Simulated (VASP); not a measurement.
Input of a VASP 6.6.1 run:

File INCAR:

```
ALGO     = Normal         # electronic algorithm
EDIFF    = 1E-6           # SCF threshold, eV
EDIFFG   = -0.04          # ionic threshold
ENCUT    = 600            # plane-wave cutoff, eV
GGA      = PE             # functional
IBRION   = 2              # ionic algorithm
ISIF     = 3              # what is computed and relaxed
ISMEAR   = 0              # smearing method
LASPH    = True           # aspherical terms in the spheres
LCHARG   = False          # write CHGCAR
LREAL    = False          # projectors in reciprocal space
LWAVE    = False          # write WAVECAR
NELM     = 100            # most SCF steps
NSW      = 90             # ionic steps
PREC     = Accurate       # precision mode
SIGMA    = 0.1            # smearing width, eV
```

Contents of KPOINTS:

```
k-points
0
Gamma
  6 6 4
```

The input POSCAR:

```
NbTe
1.0
    4.2604861896      0.0000000000      0.0000000000
   -2.1302430947      3.6896892726      0.0000000000
    0.0000000000      0.0000000000      6.8230217087
Nb Te
2 2
Direct
    0.3333333333      0.6666666667      0.0000000000
    0.6666666667      0.3333333333      0.5000000000
    0.3333333333      0.6666666667      0.3821000000
    0.6666666667      0.3333333333      0.8821000000
```

Potentials or basis: VASP PAW PBE potentials, release 64 (Nb_sv, Te).

The run is started by

```console
$ cat potpaw_PBE.64/Nb_sv/POTCAR potpaw_PBE.64/Te/POTCAR > POTCAR
$ mpirun -np 1 vasp_std > vasp.out
```

(1) What does it give for the relaxed cell?

(2) Predict the space group after relaxing (to 0.1 Å).

(3) Estimate the band gap on the k mesh.

Answers

(1) a = 4.486 Å, b = 4.486 Å, c = 7.136 Å, α = 90.00°, β = 90.00°, γ = 120.00°.

(2) P6_3mc (No. 186).

(3) zero (bands 19 and 20 overlap by 0.63 eV).

Caveat: spin-orbit coupling is left out, which moves the levels of the heavy elements.

Time and hardware: the PBE cell relaxation behind this (4 atoms in its input) took 4.7 min (wall time) on one MPI rank of AMD EPYC 9R45 (Zen 5). The host was shared with other jobs.
